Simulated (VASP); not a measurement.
Input of a VASP 6.6.1 run:

INCAR

```
SYSTEM = H3Rh
PREC = Accurate
ENCUT = 500
EDIFF = 1E-7
ISMEAR = 0
SIGMA = 0.1
LREAL = .FALSE.
LASPH = .TRUE.
NELM = 120
ALGO = Normal
ISIF = 3
LWAVE = .FALSE.
LCHARG = .FALSE.
GGA = PE
IBRION = 2
NSW = 100
EDIFFG = -0.01
GGA_COMPAT = .FALSE.
NELMIN = 4
```

File KPOINTS:

```
regular mesh
0
G
  16 16 16
  0 0 0
```

POSCAR

```
H3Rh
1.0
    2.8353251490      0.0000000000      0.0000000000
    0.0000000000      2.8353251490      0.0000000000
    0.0000000000      0.0000000000      2.8353251490
H Rh
3 1
Direct
    0.5000000000      0.5000000000      0.0000000000
    0.5000000000      0.0000000000      0.5000000000
    0.0000000000      0.5000000000      0.5000000000
    0.0000000000      0.0000000000      0.0000000000
```

Potentials or basis: VASP PAW PBE potentials, release 64 (H, Rh_pv).

Launch:

```console
$ cat potpaw_PBE.64/H/POTCAR potpaw_PBE.64/Rh_pv/POTCAR > POTCAR
$ mpirun -np 1 vasp_std > vasp.out
```

Question: Estimate the band gap on the k mesh.

Answer: Zero (bands 9 and 10 overlap by 4.76 eV).

Final structure:
```
CELL_PARAMETERS angstrom
2.83533 0.00000 0.00000
0.00000 2.83533 0.00000
0.00000 0.00000 2.83533
ATOMIC_POSITIONS crystal
H 0.50000 0.50000 0.00000
H 0.50000 0.00000 0.50000
H 0.00000 0.50000 0.50000
Rh 0.00000 0.00000 0.00000
```

Caveat: the relaxation stopped at its first step, so nothing moved.

Timing: the PBE cell relaxation behind this (4 atoms in its input) took 43 s of wall time on one MPI rank of Intel Xeon 8259CL. The host was shared with other jobs, which can slow a run.
